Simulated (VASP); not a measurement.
# LiH3O2 (C2/m) in VASP: single point with r2SCAN

Aim: the single point of LiH3O2 with r2SCAN.

Program: VASP 6.6.1. These are calculated values, not measurements. Logs are shortened: lines on timing, memory, paths and dates and some standing lists are left out, and cuts for length are marked.

## 1. The cell of the first run

Symmetry: C2/m, No. 12, monoclinic system. The conventional cell has a = 7.401 Å, b = 8.289 Å, c = 3.189 Å, α = 90.00°, β = 110.11°, γ = 90.00°. Within 2.6 Å of Li (site symmetry 2) lie 4 O at 1.96 to 1.98 Å and 4 H at 2.36 to 2.42 Å and 1 Li at 2.52 Å. O (site symmetry m) has 1 H at 0.95 Å within 1.3 Å. O (site symmetry 2) has 2 H at 1.00 Å within 1.4 Å. Within 1.3 Å of H (site symmetry m) lie 1 O at 0.95 Å. Within 1.4 Å of H (site symmetry 1) lie 1 O at 1.00 Å.

## 2. Single point, r2SCAN

Input file POSCAR:

```
LiH3O2
1.0
    3.7005450000      4.1447420000      0.0000000000
    3.7005450000     -4.1447420000      0.0000000000
    1.0962550000      0.0000000000     -2.9945200000
Li O H
2 4 6
Direct
    0.3479000000      0.6521000000      0.5000000000
    0.6521000000      0.3479000000      0.5000000000
    0.2860000000      0.2860000000      0.6041000000
    0.7140000000      0.7140000000      0.3959000000
    0.2066800000      0.7933200000      0.0000000000
    0.7933200000      0.2066800000      0.0000000000
    0.2653000000      0.2653000000      0.3263000000
    0.7347000000      0.7347000000      0.6737000000
    0.2439000000      0.9786200000      0.8611000000
    0.0213800000      0.7561000000      0.1389000000
    0.7561000000      0.0213800000      0.1389000000
    0.9786200000      0.2439000000      0.8611000000
```

Input file INCAR.step1:

```
ALGO = Normal
EDIFF = 1E-4
ENCUT = 520
GGA = PE
ISMEAR = -1
LASPH = True
LCHARG = False
LREAL = False
LWAVE = True
NBANDS = 30
NELM = 100
PREC = Accurate
SIGMA = 0.1
```

Input file INCAR.step2:

```
ALGO = Normal
EDIFF = 1E-6
ENCUT = 520
ISIF = 2
ISMEAR = -1
ISTART = 1
LASPH = True
LCHARG = False
LMIXTAU = True
LREAL = False
LWAVE = False
METAGGA = R2SCAN
NBANDS = 30
NELM = 100
PREC = Accurate
SIGMA = 0.1
```

Input file KPOINTS:

```
k-points
0
Gamma
  4 4 8
```

Potentials or basis: VASP PAW PBE potentials, release 64 (Li_sv, O, H).

Launch:

```bash
$ cat potpaw_PBE.64/Li_sv/POTCAR potpaw_PBE.64/O/POTCAR potpaw_PBE.64/H/POTCAR > POTCAR
$ cp INCAR.step1 INCAR
$ mpirun -np 1 vasp_std > vasp.out
$ cp INCAR.step2 INCAR
$ mpirun -np 1 vasp_std > vasp.out
```

OUTCAR:

```text
EDIFF = 1E-6
   ENCUT = 520
   ISIF = 2
   ISMEAR = -1
   ISTART = 1
   LASPH = True
   LREAL = False
   METAGGA = R2SCAN
   NELM = 100
   PREC = Accurate

 ion  position               nearest neighbor table
   1  0.348  0.652  0.500-   3 1.96   4 1.96   5 1.98   5 1.98   2 2.52
   2  0.652  0.348  0.500-   3 1.96   4 1.96   6 1.98   6 1.98   1 2.52
   3  0.286  0.286  0.604-   7 0.95   2 1.96   1 1.96
   4  0.714  0.714  0.396-   8 0.95   2 1.96   1 1.96
   5  0.207  0.793  0.000-   9 1.00  10 1.00   1 1.98   1 1.98
   6  0.793  0.207  0.000-  11 1.00  12 1.00   2 1.98   2 1.98
   7  0.265  0.265  0.326-   3 0.95
   8  0.735  0.735  0.674-   4 0.95
   9  0.244  0.979  0.861-   5 1.00
  10  0.021  0.756  0.139-   5 1.00
  11  0.756  0.021  0.139-   6 1.00
  12  0.979  0.244  0.861-   6 1.00

  LATTYP: Found a base centered monoclinic cell.
 ALAT       =     7.4010900000
 B/A-ratio  =     1.1200355623
 C/A-ratio  =     0.4308656160
 COS(beta)  =    -0.3437748204

  Lattice vectors:

 A1 = (  -3.7005450000,  -4.1447420000,   0.0000000000)
 A2 = (  -3.7005450000,   4.1447420000,   0.0000000000)
 A3 = (   1.0962550000,   0.0000000000,  -2.9945200000)

Analysis of symmetry for initial positions (statically):
=====================================================================
 Subroutine PRICEL returns:
 Original cell was already a primitive cell.

 Routine SETGRP: Setting up the symmetry group for a
 base centered monoclinic supercell.

 Subroutine GETGRP returns: Found  4 space group operations
 (whereof  4 operations were pure point group operations)
 out of a pool of  4 trial point group operations.

The static configuration has the point symmetry C_2h.

Analysis of symmetry for dynamics (positions and initial velocities):
=====================================================================
 Subroutine PRICEL returns:
 Original cell was already a primitive cell.

 Routine SETGRP: Setting up the symmetry group for a
 base centered monoclinic supercell.

 Subroutine GETGRP returns: Found  4 space group operations
 (whereof  4 operations were pure point group operations)
 out of a pool of  4 trial point group operations.

The dynamic configuration has the point symmetry C_2h.

 Subroutine INISYM returns: Found  4 space group operations
 (whereof  4 operations are pure point group operations),
 and found     1 'primitive' translations

[... 117 lines left out ...]
   NSW    =      0    number of steps for IOM
   IBRION =     -1    ionic relax: 0-MD 1-quasi-New 2-CG
   NFREE  =      0    steps in history (QN), initial steepest desc. (CG)
   ISIF   =      2    stress and relaxation
   ISYM   =      2    0-nonsym 1-usesym 2-fastsym
   POTIM  = 0.5000    time-step for ionic-motion
   TEBEG  =    0.0;   TEEND  =   0.0 temperature during run
   PSTRESS=    0.0 pullay stress
   NELECT =      36.0000    total number of electrons
   NUPDOWN=      -1.0000    fix difference up-down
   EMIN   =  10.00;   EMAX   =-10.00  energy-range for DOS
   EFERMI =   0.00;   METHOD = LEGACY
   ISMEAR =    -1;   SIGMA  =   0.10  broadening in eV -4-tet -1-fermi 0-gaus
   EFERMI_NEDOS =   21; number of points for ismear=-14 and -15
   IALGO  =     38    algorithm
   IMIX   =      4    mixing-type and parameters
     AMIX     =   0.40;   BMIX     =  1.00
     AMIX_MAG =   1.60;   BMIX_MAG =  1.00
  volume/ion in A,a.u.               =       7.65        51.66
  Fermi-wavevector in a.u.,A,eV,Ry     =   1.198033  2.263955 19.528219  1.435284
  Thomas-Fermi vector in A             =   2.333933
   LORBIT       =      0    0 simple, 1 ext, 2 COOP (PROOUT), +10 PAW based schemes
   METAGGA = R2SCAN    functional components
   LHFCALC =     F    Hartree Fock is set to
   AEXX    =    0.0000 exact exchange contribution
   IVDW    =     0    specifies the selected vdW correction
   LEPSILON=     F    determine dielectric tensor
   LRPA    =     F    only Hartree local field effects (RPA)
 non-spin polarized calculation
  energy-cutoff  :      520.00
  volume of cell :       91.86
 maximum number of plane-waves:      2496
 NGX is ok and might be reduce to    42
   NGX = 21   NGY = 21   NGZ = 11

 number of electron      36.0000001 magnetization

 Free energy of the ion-electron system (eV)
  ---------------------------------------------------
  ext. energy  EPLUGINS =         0.00000000
  ---------------------------------------------------
  free energy    TOTEN  =       -65.82926842 eV

  energy without entropy =      -65.82926842  energy(sigma->0) =      -65.82926842

 E-fermi :   0.5627     XC(G=0):  -9.0678

 val. band max:       -1.7308182121   @ k =   0.5000   0.5000   0.5000
 cond. band min:       3.7010805004   @ k =   0.0000   0.0000   0.0000
 fundamental gap:      5.4318987125
 Fermi energy:         0.5626512300

 k-point     1 :       0.0000    0.0000    0.0000
  band No.  band energies     occupation
      1     -44.9535      2.00000
      2     -44.9269      2.00000
      3     -21.7954      2.00000
      4     -21.4519      2.00000
      5     -19.8471      2.00000
      6     -19.6819      2.00000
[... 781 lines left out ...]
     29      13.1151      0.00000
     30      13.5510      0.00000

 [... further k-points ...]
[... 5 lines left out ...]
  --------------------------------------------------------------------------------------
  -------------------------------------------------------------------------------------
  Total        0.1017877     -0.6901497      0.8821870      0.0000000      0.0000000     -0.7550222
  in kB        1.7753554    -12.0374215     15.3868894      0.0000000      0.0000000    -13.1689129
  external PRESSURE =       1.7082744 kB  Pullay stress =       0.0000000 kB

 VOLUME and BASIS-vectors are now :
 -----------------------------------------------------------------------------
  energy-cutoff  :      520.00
  volume of cell :       91.86
      direct lattice vectors                 reciprocal lattice vectors
     3.700545000  4.144742000  0.000000000     0.135115233  0.120634771  0.049463937
     3.700545000 -4.144742000  0.000000000     0.135115233 -0.120634771  0.049463937
     1.096255000  0.000000000 -2.994520000     0.000000000  0.000000000 -0.333943336

 POSITION                                       TOTAL-FORCE (eV/Angst)
 -----------------------------------------------------------------------------------
      4.24867     -1.26083     -1.49726        -0.000000     -0.016325     -0.000000
      4.24867      1.26083     -1.49726        -0.000000      0.016325     -0.000000
      2.77896      0.00000     -1.80899         0.494517      0.000000     -0.973582
      5.71839      0.00000     -1.18553        -0.494517      0.000000      0.973582
      3.70054     -2.43147      0.00000        -0.000000      0.166703     -0.000000
      3.70054      2.43147      0.00000        -0.000000     -0.166703     -0.000000
      2.32122      0.00000     -0.97711        -0.541865      0.000000      0.941637
      6.17613      0.00000     -2.01741         0.541865      0.000000     -0.941637
      5.46798     -3.04522     -2.57858         0.153447     -0.106378      0.095193
      3.02937     -3.04522     -0.41594        -0.153447     -0.106378     -0.095193
      3.02937      3.04522     -0.41594        -0.153447      0.106378     -0.095193
      5.46798      3.04522     -2.57858         0.153447      0.106378      0.095193
 -----------------------------------------------------------------------------------
    total drift:                               -0.000000     -0.000000      0.000000

  FREE ENERGIE OF THE ION-ELECTRON SYSTEM (eV)
  ---------------------------------------------------
  free  energy   TOTEN  =       -65.8292684214 eV

  energy  without entropy=      -65.8292684213  energy(sigma->0) =      -65.82926842
```

OUTCAR.step1:

```text
EDIFF = 1E-4
   ENCUT = 520
   GGA = PE
   ISMEAR = -1
   LASPH = True
   LREAL = False
[... 1054 lines left out ...]
      3.02937     -3.04522     -0.41594        -0.397377     -0.326854     -0.240249
      3.02937      3.04522     -0.41594        -0.397377      0.326854     -0.240249
      5.46798      3.04522     -2.57858         0.397377      0.326854      0.240249
 -----------------------------------------------------------------------------------
    total drift:                               -0.000000     -0.000000      0.000000

  FREE ENERGIE OF THE ION-ELECTRON SYSTEM (eV)
  ---------------------------------------------------
  free  energy   TOTEN  =       -59.6725328971 eV

  energy  without entropy=      -59.6725328969  energy(sigma->0) =      -59.67253290
```

Run time: 4.3 min. Hardware: 1 thread of Intel Xeon 6975P-C (Granite Rapids), shared host; peak memory 0.25 GiB.

Results:

```yaml
Free_energy: -65.8293 eV
Largest_force: 1.092 eV/Å
Band_gap_on_the_k_mesh: 5.43 eV, indirect (least direct gap 5.60 eV)
```

Forces in eV/Å, atoms in the order of the input:
```
Li   0.000 -0.016  0.000
Li   0.000  0.016  0.000
O    0.495  0.000 -0.974
O   -0.495  0.000  0.974
O    0.000  0.167  0.000
O    0.000 -0.167  0.000
H   -0.542  0.000  0.942
H    0.542  0.000 -0.942
H    0.153 -0.106  0.095
H   -0.153 -0.106 -0.095
H   -0.153  0.106 -0.095
H    0.153  0.106  0.095
```

Levels at points of the mesh, in eV from the valence-band top:
| k point | band 15 | band 16 | band 17 | band 18 | band 19 | band 20 | band 21 | band 22 |
| --- | --- | --- | --- | --- | --- | --- | --- | --- |
| (0.00, 0.00, 0.00) | -0.71 | -0.41 | -0.33 | -0.17 | 5.43 | 8.48 | 9.81 | 10.52 |
| (0.50, 0.00, 0.00) | -1.07 | -0.69 | -0.63 | -0.09 | 6.69 | 7.34 | 9.47 | 10.48 |
| (0.50, 0.50, 0.00) | -1.15 | -1.01 | -0.75 | -0.42 | 7.20 | 7.90 | 8.55 | 9.95 |
| (0.00, 0.00, 0.50) | -0.89 | -0.83 | -0.37 | -0.30 | 9.42 | 9.82 | 10.72 | 10.81 |
| (0.50, 0.00, 0.50) | -0.77 | -0.58 | -0.35 | -0.15 | 9.51 | 9.77 | 9.84 | 10.57 |
| (0.50, 0.50, 0.50) | -0.75 | -0.46 | -0.18 | 0.00 | 8.50 | 9.34 | 9.78 | 9.88 |

Caveat: the cutoff is under 1.25 times the usual one of these potentials, so pressure, stress and relaxed cells hold a basis-set (Pulay) error; the PAW data sets were made with another functional, which shifts forces and pressure a little.
